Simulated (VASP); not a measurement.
# HfCl5 (R-3m) in VASP: a series of runs

HfCl5 is run at these levels: PBE; tasks: single point, relaxation of cell and atoms.

Program: VASP 6.6.1. These are calculated values, not measurements. Logs are shortened: lines on timing, memory, paths and dates and some standing lists are left out, and cuts for length are marked.

### Step 1. The cell of the first run

The structure is trigonal, space group R-3m (No. 166). Conventional cell: a = 6.577 Å, b = 6.577 Å, c = 13.277 Å, α = 90.00°, β = 90.00°, γ = 120.00°. Hf (site symmetry -3m) has 2 Cl at 2.34 Å within 3.1 Å. Cl (site symmetry 2/m) has 6 Cl at 2.82 to 3.29 Å and 2 Hf at 3.29 Å within 3.7 Å. Cl (site symmetry 3m) has 1 Hf at 2.34 Å and 3 Cl at 2.82 Å within 3.1 Å.

The cell was generated, and may not be a known phase.

### Step 2. Single point, PBE

File INCAR:

```
SYSTEM = HfCl5
PREC = Accurate
ENCUT = 520
EDIFF = 1E-6
ISMEAR = 0
SIGMA = 0.1
LREAL = .False.
LASPH = .True.
NELM = 100
ALGO = Normal
ISIF = 2
LWAVE = .False.
LCHARG = .True.
GGA = PE
LELF = .True.
LVHAR = .True.
NBANDS = 32
```

File KPOINTS:

```
Automatic mesh
0
Gamma
  3 3 3
  0 0 0
```

File POSCAR:

```
HfCl5
1.0
    3.2882904700      1.8984953900      4.4257213100
   -3.2882904700      1.8984953900      4.4257213100
    0.0000000000     -3.7969907800      4.4257213100
Hf Cl
1 5
Direct
    0.5000000000      0.5000000000      0.5000000000
    0.0000000000      0.0000000000      0.5000000000
    0.5000000000      0.0000000000      0.0000000000
    0.0000000000      0.5000000000      0.0000000000
    0.3239916700      0.3239916700      0.3239916700
    0.6760083300      0.6760083300      0.6760083300
```

Potentials or basis: VASP PAW PBE potentials, release 64 (Hf_pv, Cl).

Launch:

```
cat potpaw_PBE.64/Hf_pv/POTCAR potpaw_PBE.64/Cl/POTCAR > POTCAR
mpirun -np 1 vasp_std > vasp.out
```

OUTCAR:

```text
SYSTEM = HfCl5
   PREC = Accurate
   ENCUT = 520
   EDIFF = 1E-6
   ISMEAR = 0
   LREAL = .False.
   LASPH = .True.
   NELM = 100
   ISIF = 2
   GGA = PE

 ion  position               nearest neighbor table
   1  0.500  0.500  0.500-   5 2.34   6 2.34
   2  0.000  0.000  0.500-
   3  0.500  0.000  0.000-
   4  0.000  0.500  0.000-
   5  0.324  0.324  0.324-   1 2.34
   6  0.676  0.676  0.676-   1 2.34

  LATTYP: Found a trigonal (rhomboedric) cell.
 ALAT       =     5.8313075785
 COS(alpha) =     0.3640273421

  Lattice vectors:

 A1 = (   3.2882904700,   1.8984953900,   4.4257213100)
 A2 = (  -3.2882904700,   1.8984953900,   4.4257213100)
 A3 = (   0.0000000000,  -3.7969907800,   4.4257213100)

Analysis of symmetry for initial positions (statically):
=====================================================================
 Subroutine PRICEL returns:
 Original cell was already a primitive cell.

 Routine SETGRP: Setting up the symmetry group for a
 trigonal (rhombohedral) supercell.

 Subroutine GETGRP returns: Found 12 space group operations
 (whereof 12 operations were pure point group operations)
 out of a pool of 12 trial point group operations.

The static configuration has the point symmetry D_3d.

Analysis of symmetry for dynamics (positions and initial velocities):
=====================================================================
 Subroutine PRICEL returns:
 Original cell was already a primitive cell.

 Routine SETGRP: Setting up the symmetry group for a
 trigonal (rhombohedral) supercell.

 Subroutine GETGRP returns: Found 12 space group operations
 (whereof 12 operations were pure point group operations)
 out of a pool of 12 trial point group operations.

The dynamic configuration has the point symmetry D_3d.

 Subroutine INISYM returns: Found 12 space group operations
 (whereof 12 operations are pure point group operations),
 and found     1 'primitive' translations

----------------------------------------------------------------------------------------

                                     Primitive cell

  volume of cell :     165.7735

[... 73 lines left out ...]
   LSORBIT =      F    spin-orbit coupling
   LASPH  =      T    aspherical Exc in radial PAW
   ENCUT  =  520.0 eV  38.22 Ry    6.18 a.u.  10.84 10.84 10.84*2*pi/ulx,y,z
   NELM   =    100;   NELMIN=  2; NELMDL= -5     # of ELM steps
   EDIFF  = 0.1E-05   stopping-criterion for ELM
   LREAL  =      F    real-space projection
   EDIFFG = 0.1E-04   stopping-criterion for IOM
   NSW    =      0    number of steps for IOM
   IBRION =     -1    ionic relax: 0-MD 1-quasi-New 2-CG
   NFREE  =      0    steps in history (QN), initial steepest desc. (CG)
   ISIF   =      2    stress and relaxation
   ISYM   =      2    0-nonsym 1-usesym 2-fastsym
   POTIM  = 0.5000    time-step for ionic-motion
   TEBEG  =    0.0;   TEEND  =   0.0 temperature during run
   PSTRESS=    0.0 pullay stress
   NELECT =      45.0000    total number of electrons
   NUPDOWN=      -1.0000    fix difference up-down
   EMIN   =  10.00;   EMAX   =-10.00  energy-range for DOS
   EFERMI =   0.00;   METHOD = LEGACY
   ISMEAR =     0;   SIGMA  =   0.10  broadening in eV -4-tet -1-fermi 0-gaus
   EFERMI_NEDOS =   21; number of points for ismear=-14 and -15
   IALGO  =     38    algorithm
   IMIX   =      4    mixing-type and parameters
     AMIX     =   0.40;   BMIX     =  1.00
     AMIX_MAG =   1.60;   BMIX_MAG =  1.00
  volume/ion in A,a.u.               =      27.63       186.45
  Fermi-wavevector in a.u.,A,eV,Ry     =   1.060004  2.003116 15.287609  1.123608
  Thomas-Fermi vector in A             =   2.195369
   LORBIT       =      0    0 simple, 1 ext, 2 COOP (PROOUT), +10 PAW based schemes
   GGA     = PE    functional components
   LHFCALC =     F    Hartree Fock is set to
   AEXX    =    0.0000 exact exchange contribution
   IVDW    =     0    specifies the selected vdW correction
   LEPSILON=     F    determine dielectric tensor
   LRPA    =     F    only Hartree local field effects (RPA)
 non-spin polarized calculation
 Gauss-broadening in eV      SIGMA  =   0.10
  energy-cutoff  :      520.00
  volume of cell :      165.77
 maximum number of plane-waves:      4489
 NGX is ok and might be reduce to    48

 number of electron      44.9999994 magnetization

 Free energy of the ion-electron system (eV)
  ---------------------------------------------------
  ext. energy  EPLUGINS =         0.00000000
  ---------------------------------------------------
  free energy    TOTEN  =       -21.93628128 eV

  energy without entropy =      -21.87700942  energy(sigma->0) =      -21.90664535

 E-fermi :   0.5886     XC(G=0):  -8.3204

 val. band max:        0.5664088048   @ k =  -0.3333   0.3333   0.3333
 cond. band min:       0.5918869220   @ k =  -0.3333   0.3333   0.0000
 fundamental gap:      0.0254781173
 Fermi energy:         0.5886334990

 k-point     1 :       0.0000    0.0000    0.0000
  band No.  band energies     occupation
      1     -31.9725      2.00000
      2     -31.9725      2.00000
      3     -31.5628      2.00000
      4     -14.5495      2.00000
      5     -13.6774      2.00000
      6     -12.8343      2.00000
[... 199 lines left out ...]
     31       8.1217      0.00000
     32       8.6525      0.00000

------------------------ aborting loop because EDIFF is reached ----------------------------------------

  FORCE on cell =-STRESS in cart. coord.  units (eV):
  Direction    XX          YY          ZZ          XY          YZ          ZX
  --------------------------------------------------------------------------------------
  -------------------------------------------------------------------------------------
  Total       -4.9210807     -4.9210807      4.1530497      0.0000000      0.0000000      0.0000000
  in kB      -47.5615542    -47.5615543     40.1386421      0.0000000      0.0000000      0.0000000
  external PRESSURE =     -18.3281555 kB  Pullay stress =       0.0000000 kB

 VOLUME and BASIS-vectors are now :
 -----------------------------------------------------------------------------
  energy-cutoff  :      520.00
  volume of cell :      165.77
      direct lattice vectors                 reciprocal lattice vectors
     3.288290470  1.898495390  4.425721310     0.152054694  0.087788818  0.075317290
    -3.288290470  1.898495390  4.425721310    -0.152054694  0.087788818  0.075317290
     0.000000000 -3.796990780  4.425721310     0.000000000 -0.175577636  0.075317290

 POSITION                                       TOTAL-FORCE (eV/Angst)
 -----------------------------------------------------------------------------------
      0.00000      0.00000      6.63858        -0.000000     -0.000000     -0.000000
      0.00000     -1.89850      2.21286        -0.000000     -0.000000     -0.000000
      1.64415      0.94925      2.21286        -0.000000     -0.000000     -0.000000
     -1.64415      0.94925      2.21286         0.000000     -0.000000     -0.000000
      0.00000      0.00000      4.30169        -0.000000      0.000000      2.256206
      0.00000      0.00000      8.97547        -0.000000     -0.000000     -2.256206
 -----------------------------------------------------------------------------------
    total drift:                                0.000000      0.000000      0.000000

  FREE ENERGIE OF THE ION-ELECTRON SYSTEM (eV)
  ---------------------------------------------------
  free  energy   TOTEN  =       -21.9362812760 eV

  energy  without entropy=      -21.8770094190  energy(sigma->0) =      -21.90664535
```

OSZICAR:

```text
N       E                     dE             d eps       ncg     rms          rms(c)
DAV:   1     0.294516910050E+03    0.29452E+03   -0.20921E+04   392   0.122E+03
DAV:   2    -0.159403740845E+01   -0.29611E+03   -0.28343E+03   504   0.259E+02
DAV:   3    -0.259956298900E+02   -0.24402E+02   -0.24042E+02   480   0.733E+01
DAV:   4    -0.264417874902E+02   -0.44616E+00   -0.44552E+00   472   0.118E+01
DAV:   5    -0.264538990109E+02   -0.12112E-01   -0.12109E-01   504   0.191E+00    0.318E+01
DAV:   6    -0.222987386193E+02    0.41552E+01   -0.49524E+00   416   0.102E+01    0.290E+01
DAV:   7    -0.219940049928E+02    0.30473E+00   -0.88259E-01   496   0.474E+00    0.176E+01
DAV:   8    -0.220596231747E+02   -0.65618E-01   -0.50685E-01   448   0.398E+00    0.177E+00
DAV:   9    -0.219512381888E+02    0.10838E+00   -0.23705E-01   448   0.294E+00    0.148E+00
DAV:  10    -0.219362208165E+02    0.15017E-01   -0.22063E-02   456   0.880E-01    0.798E-01
DAV:  11    -0.219364375228E+02   -0.21671E-03   -0.50693E-03   480   0.323E-01    0.105E+00
DAV:  12    -0.219362826508E+02    0.15487E-03   -0.64766E-04   464   0.119E-01    0.290E-01
DAV:  13    -0.219362999328E+02   -0.17282E-04   -0.12397E-04   480   0.579E-02    0.498E-02
DAV:  14    -0.219362858514E+02    0.14081E-04   -0.64486E-05   448   0.501E-02    0.510E-02
DAV:  15    -0.219362808246E+02    0.50267E-05   -0.78803E-06   472   0.167E-02    0.397E-02
DAV:  16    -0.219362812760E+02   -0.45136E-06   -0.41472E-06   432   0.115E-02
   1 F= -.21936281E+02 E0= -.21906645E+02  d E =-.592719E-01
```

Run time: 75 s. Hardware: 1 thread of AMD EPYC 7R43 (Zen 3), shared host; peak memory 0.27 GiB.

Results:

```yaml
Free_energy: -21.9363 eV
Pressure: -1.8 GPa
Largest_force: 2.256 eV/Å
Band_gap_on_the_k_mesh: zero (an odd number of electrons rules out a gap without spin polarisation)
```

Forces in eV/Å, atoms in the order of the input:
```
Hf   0.000  0.000  0.000
Cl   0.000  0.000  0.000
Cl   0.000  0.000  0.000
Cl   0.000  0.000  0.000
Cl   0.000  0.000  2.256
Cl   0.000  0.000 -2.256
```

Levels at points of the mesh, in eV from the Fermi level:
```
           k point  band 19  band 20  band 21  band 22  band 23  band 24  band 25  band 26  band 27  band 28
(0.00, 0.00, 0.00)    -0.36    -0.36     0.22     0.22     0.22     0.88     1.36     1.36     2.52     2.52
```

Caveat: the k points lie up to 0.40 Å⁻¹ apart, too coarse for converged energies and pressures of a metal; spin-orbit coupling is left out, which moves the levels of the heavy elements; an odd number of electrons without spin polarisation forces a metal; a magnetic or distorted state may lie lower.

[end of part 1 of 2]

The gap in the log of VASP goes by the Fermi energy; the results here count the filled bands.